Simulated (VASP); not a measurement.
# WS2 in VASP: single point with LDA

Aim: the single point of WS2 with LDA.

Program: VASP 6.6.1. These are calculated values, not measurements. Logs are shortened: lines on timing, memory, paths and dates and some standing lists are left out, and cuts for length are marked.

## Step 1: The cell of the first run

The cell holds a sheet with vacuum, 3 atoms: a = 3.126 Å, b = 3.126 Å, c = 30.080 Å, α = 90.00°, β = 90.00°, γ = 120.00°.

## Step 2: Single point, LDA

Input file INCAR:

```
PREC     = Accurate       # precision mode
ENCUT    = 400            # plane-wave cutoff, eV
EDIFF    = 1E-6           # SCF threshold, eV
ISMEAR   = 0              # smearing method
SIGMA    = 0.03           # smearing width, eV
LREAL    = F              # projectors in reciprocal space
LASPH    = T              # aspherical terms in the spheres
NELM     = 120            # most SCF steps
ALGO     = Normal         # electronic algorithm
ISIF     = 2              # what is computed and relaxed
LWAVE    = F              # write WAVECAR
LCHARG   = F              # write CHGCAR
LDIPOL   = T            
IDIPOL   = 3            
DIPOL    = 0.5 0.5 0.285
NBANDS   = 20             # bands
GGA_COMPAT= F            
NELMDL   = -8
```

Input file KPOINTS:

```
Automatic mesh
0
Gamma
  12 12 1
```

Input file POSCAR:

```
WS2
1.0
    3.1255545205      0.0000000000      0.0000000000
   -1.5627772602      2.7068096156      0.0000000000
    0.0000000000      0.0000000000     30.0800000023
S W
2 1
Direct
    0.6666666667      0.3333333333      0.2330362272
    0.6666666667      0.3333333333      0.3367776025
    0.3333333333      0.6666666667      0.2849069149
```

Potentials or basis: VASP PAW LDA potentials, release 64 (S, W_sv).

Run with:

```
cat potpaw_LDA.64/S/POTCAR potpaw_LDA.64/W_sv/POTCAR > POTCAR
mpirun -np 1 vasp_std > vasp.out
```

OUTCAR:

```text
PREC = Accurate
   ENCUT = 400
   EDIFF = 1E-6
   ISMEAR = 0
   LREAL = F
   LASPH = T
   NELM = 120
   ISIF = 2
   NELMDL = -8

 ion  position               nearest neighbor table
   1  0.667  0.333  0.233-   3 2.39   3 2.39   3 2.39
   2  0.667  0.333  0.337-   3 2.39   3 2.39   3 2.39
   3  0.333  0.667  0.285-   2 2.39   2 2.39   2 2.39   1 2.39   1 2.39   1 2.39

  LATTYP: Found a hexagonal cell.
 ALAT       =     3.1255545205
 C/A-ratio  =     9.6238922742

  Lattice vectors:

 A1 = (   3.1255545205,   0.0000000000,   0.0000000000)
 A2 = (  -1.5627772602,   2.7068096156,   0.0000000000)
 A3 = (   0.0000000000,   0.0000000000,  30.0800000023)

Analysis of symmetry for initial positions (statically):
=====================================================================
 Subroutine PRICEL returns:
 Original cell was already a primitive cell.

 Routine SETGRP: Setting up the symmetry group for a
 hexagonal supercell.

 Subroutine GETGRP returns: Found 12 space group operations
 (whereof  6 operations were pure point group operations)
 out of a pool of 24 trial point group operations.

The static configuration has the point symmetry C_3v.
 The point group associated with its full space group is D_3h.

Analysis of symmetry for dynamics (positions and initial velocities):
=====================================================================
 Subroutine PRICEL returns:
 Original cell was already a primitive cell.

 Routine SETGRP: Setting up the symmetry group for a
 hexagonal supercell.

 Subroutine GETGRP returns: Found 12 space group operations
 (whereof  6 operations were pure point group operations)
 out of a pool of 24 trial point group operations.

The dynamic configuration has the point symmetry C_3v.
 The point group associated with its full space group is D_3h.

 Subroutine INISYM returns: Found 12 space group operations
 (whereof  6 operations are pure point group operations),
 and found     1 'primitive' translations

----------------------------------------------------------------------------------------

                                     Primitive cell

  volume of cell :     254.4853

  direct lattice vectors                    reciprocal lattice vectors
     3.125554521  0.000000000  0.000000000     0.319943227  0.184719308  0.000000000
    -1.562777260  2.706809616  0.000000000     0.000000000  0.369438617  0.000000000
     0.000000000  0.000000000 30.080000002     0.000000000  0.000000000  0.033244681

  length of vectors
     3.125554521  3.125554520 30.080000002     0.369438617  0.369438617  0.033244681

  position of ions in fractional coordinates (direct lattice)
     0.666666667  0.333333333  0.233036227
     0.666666667  0.333333333  0.336777602
     0.333333333  0.666666667  0.284906915

  ion indices of the primitive-cell ions
   primitive index   ion index
                 1           1
                 2           2
                 3           3

----------------------------------------------------------------------------------------

 KPOINTS: Automatic mesh

Automatic generation of k-mesh.
 Grid dimensions read from file:
 generate k-points for:   12   12    1

 Generating k-lattice:

  Cartesian coordinates                     Fractional coordinates (reciprocal lattice)
     0.026661936  0.015393276  0.000000000     0.083333333  0.000000000  0.000000000
     0.000000000  0.030786551  0.000000000     0.000000000  0.083333333  0.000000000
     0.000000000  0.000000000  0.033244681     0.000000000  0.000000000  1.000000000

  Length of vectors
     0.030786551  0.030786551  0.033244681

  Shift w.r.t. Gamma in fractional coordinates (k-lattice)
     0.000000000  0.000000000  0.000000000

 Subroutine IBZKPT returns following result:
 ===========================================

 Found     19 irreducible k-points:

 Following reciprocal coordinates:
            Coordinates               Weight
  0.000000  0.000000  0.000000      1.000000
  0.083333 -0.000000  0.000000      6.000000
  0.166667 -0.000000  0.000000      6.000000
  0.250000  0.000000  0.000000      6.000000
  0.333333 -0.000000  0.000000      6.000000
  0.416667  0.000000  0.000000      6.000000
[... 11 lines left out ...]
  0.333333  0.250000  0.000000     12.000000
  0.333333  0.333333  0.000000      2.000000
   k-points           NKPTS =     19   k-points in BZ     NKDIM =     19   number of bands    NBANDS=     20
   number of dos      NEDOS =    301   number of ions     NIONS =      3
   total plane-waves  NPLWV =  78400
   dimension x,y,z NGX =    20 NGY =   20 NGZ =  196
   dimension x,y,z NGXF=    40 NGYF=   40 NGZF=  392
   ions per type =               2   1
   NGX,Y,Z   is equivalent  to a cutoff of  10.64, 10.64, 10.83 a.u.
   NGXF,Y,Z  is equivalent  to a cutoff of  21.28, 21.28, 21.67 a.u.
 SYSTEM =  unknown system
   PREC   = accura    normal or accurate (medium, high low for compatibility)
   ISTART =      0    job   : 0-new  1-cont  2-samecut
   ICHARG =      2    charge: 1-file 2-atom 10-const
   ISPIN  =      1    spin polarized calculation?
   LNONCOLLINEAR =      F non collinear calculations
   LSORBIT =      F    spin-orbit coupling
   LASPH  =      T    aspherical Exc in radial PAW
   ENCUT  =  400.0 eV  29.40 Ry    5.42 a.u.   5.10  5.10 49.05*2*pi/ulx,y,z
   NELM   =    120;   NELMIN=  2; NELMDL= -8     # of ELM steps
   EDIFF  = 0.1E-05   stopping-criterion for ELM
   LREAL  =      F    real-space projection
   EDIFFG = 0.1E-04   stopping-criterion for IOM
   NSW    =      0    number of steps for IOM
   IBRION =     -1    ionic relax: 0-MD 1-quasi-New 2-CG
   NFREE  =      0    steps in history (QN), initial steepest desc. (CG)
   ISIF   =      2    stress and relaxation
   ISYM   =      2    0-nonsym 1-usesym 2-fastsym
   POTIM  = 0.5000    time-step for ionic-motion
   TEBEG  =    0.0;   TEEND  =   0.0 temperature during run
   PSTRESS=    0.0 pullay stress
   NELECT =      26.0000    total number of electrons
   NUPDOWN=      -1.0000    fix difference up-down
   EMIN   =  10.00;   EMAX   =-10.00  energy-range for DOS
   EFERMI =   0.00;   METHOD = LEGACY
   ISMEAR =     0;   SIGMA  =   0.03  broadening in eV -4-tet -1-fermi 0-gaus
   EFERMI_NEDOS =   21; number of points for ismear=-14 and -15
   IALGO  =     38    algorithm
   IMIX   =      4    mixing-type and parameters
     AMIX     =   0.40;   BMIX     =  1.00
     AMIX_MAG =   1.60;   BMIX_MAG =  1.00
  volume/ion in A,a.u.               =      84.83       572.45
  Fermi-wavevector in a.u.,A,eV,Ry     =   0.765324  1.446252  7.969206  0.585720
  Thomas-Fermi vector in A             =   1.865419
   LORBIT       =      0    0 simple, 1 ext, 2 COOP (PROOUT), +10 PAW based schemes
   GGA     = CA    functional components
   LHFCALC =     F    Hartree Fock is set to
   AEXX    =    0.0000 exact exchange contribution
   IVDW    =     0    specifies the selected vdW correction
   LEPSILON=     F    determine dielectric tensor
   LRPA    =     F    only Hartree local field effects (RPA)
 non-spin polarized calculation
 Gauss-broadening in eV      SIGMA  =   0.03
  energy-cutoff  :      400.00
  volume of cell :      254.49
 maximum number of plane-waves:      4655
   NGX = 11   NGY = 11   NGZ = 99

 dipolmoment           0.000000      0.000000     -0.000022 electrons x Angstroem

 number of electron      26.0000003 magnetization

 dipolmoment           0.000000      0.000000      0.000011 electrons x Angstroem

 Free energy of the ion-electron system (eV)
  ---------------------------------------------------
  ext. energy  EPLUGINS =         0.00000000
  ---------------------------------------------------
  free energy    TOTEN  =       -26.15113715 eV

  energy without entropy =      -26.15113715  energy(sigma->0) =      -26.15113715

 E-fermi :  -3.1268     XC(G=0):  -2.6901

 val. band max:       -3.3019626673   @ k =   0.3333   0.3333   0.0000
 cond. band min:      -1.3043880087   @ k =   0.3333   0.3333   0.0000
 fundamental gap:      1.9975746586
 Fermi energy:        -3.1268431766

 k-point     1 :       0.0000    0.0000    0.0000
  band No.  band energies     occupation
      1     -76.7446      2.00000
      2     -41.3088      2.00000
      3     -41.0851      2.00000
      4     -41.0851      2.00000
      5     -18.2052      2.00000
      6     -16.4653      2.00000
[... 12 lines left out ...]
     19       2.2448      0.00000
     20       2.5241      0.00000

 k-point     2 :       0.0833   -0.0000    0.0000
  band No.  band energies     occupation
      1     -76.7430      2.00000
      2     -41.3036      2.00000
      3     -41.1138      2.00000
      4     -41.0917      2.00000
      5     -18.0804      2.00000
      6     -16.4208      2.00000
[... 12 lines left out ...]
     19       2.3871      0.00000
     20       2.7773      0.00000

 k-point     3 :       0.1667   -0.0000    0.0000
  band No.  band energies     occupation
      1     -76.7389      2.00000
      2     -41.2893      2.00000
      3     -41.1913      2.00000
      4     -41.1097      2.00000
      5     -17.7247      2.00000
      6     -16.2943      2.00000
[... 12 lines left out ...]
     19       2.7982      0.00000
     20       3.2315      0.00000

 k-point     4 :       0.2500    0.0000    0.0000
  band No.  band energies     occupation
      1     -76.7332      2.00000
      2     -41.2956      2.00000
      3     -41.2698      2.00000
      4     -41.1341      2.00000
      5     -17.1949      2.00000
      6     -16.1080      2.00000
[... 314 lines left out ...]
 k-point    18 :       0.3333    0.2500    0.0000
  band No.  band energies     occupation
      1     -76.7198      2.00000
      2     -41.4278      2.00000
      3     -41.3034      2.00000
      4     -41.2234      2.00000
      5     -15.6082      2.00000
      6     -15.5287      2.00000
[... 12 lines left out ...]
     19       4.6147      0.00000
     20       5.8537      0.00000

 k-point    19 :       0.3333    0.3333    0.0000
  band No.  band energies     occupation
      1     -76.7190      2.00000
      2     -41.3949      2.00000
      3     -41.3538      2.00000
      4     -41.2208      2.00000
      5     -15.5025      2.00000
      6     -15.4809      2.00000
[... 12 lines left out ...]
     19       3.9648      0.00000
     20       6.0107      0.00000

------------------------ aborting loop because EDIFF is reached ----------------------------------------

 vacuum level on the upper side and lower side of the slab       (xc-potential included)        -0.007        -0.008

  FORCE on cell =-STRESS in cart. coord.  units (eV):
  Direction    XX          YY          ZZ          XY          YZ          ZX
  --------------------------------------------------------------------------------------
  -------------------------------------------------------------------------------------
  Total        0.1342684      0.1342684      0.1386770      0.0000000      0.0000000      0.0000000
  in kB        0.8453210      0.8453210      0.8730769      0.0000000      0.0000000      0.0000000
  external PRESSURE =       0.8545730 kB  Pullay stress =       0.0000000 kB

 VOLUME and BASIS-vectors are now :
 -----------------------------------------------------------------------------
  energy-cutoff  :      400.00
  volume of cell :      254.49
      direct lattice vectors                 reciprocal lattice vectors
     3.125554521  0.000000000  0.000000000     0.319943227  0.184719308  0.000000000
    -1.562777260  2.706809616  0.000000000     0.000000000  0.369438617  0.000000000
     0.000000000  0.000000000 30.080000002     0.000000000  0.000000000  0.033244681

 POSITION                                       TOTAL-FORCE (eV/Angst)
 -----------------------------------------------------------------------------------
      1.56278      0.90227      7.00973         0.000000     -0.000000     -0.053364
      1.56278      0.90227     10.13027         0.000000     -0.000000      0.053364
     -0.00000      1.80454      8.57000        -0.000000      0.000000      0.000000
 -----------------------------------------------------------------------------------
    total drift:                                0.000001     -0.000000      0.000368

  FREE ENERGIE OF THE ION-ELECTRON SYSTEM (eV)
  ---------------------------------------------------
  free  energy   TOTEN  =       -26.1511371524 eV

  energy  without entropy=      -26.1511371524  energy(sigma->0) =      -26.15113715

 vacuum level on the upper side and lower side of the slab         2.626         2.626
```

It took 74 s on 1 thread of Intel Xeon 8481C, shared host; peak memory 0.23 GiB.

What came out:

* Free energy: -26.1511 eV
* Largest force: 0.053 eV/Å
* Band gap on the k mesh: 2.00 eV

Forces on the atoms (eV/Å):
```
S    0.000  0.000 -0.053
S    0.000  0.000  0.053
W    0.000  0.000  0.000
```

Caveat: spin-orbit coupling is left out, which moves the levels of the heavy elements.
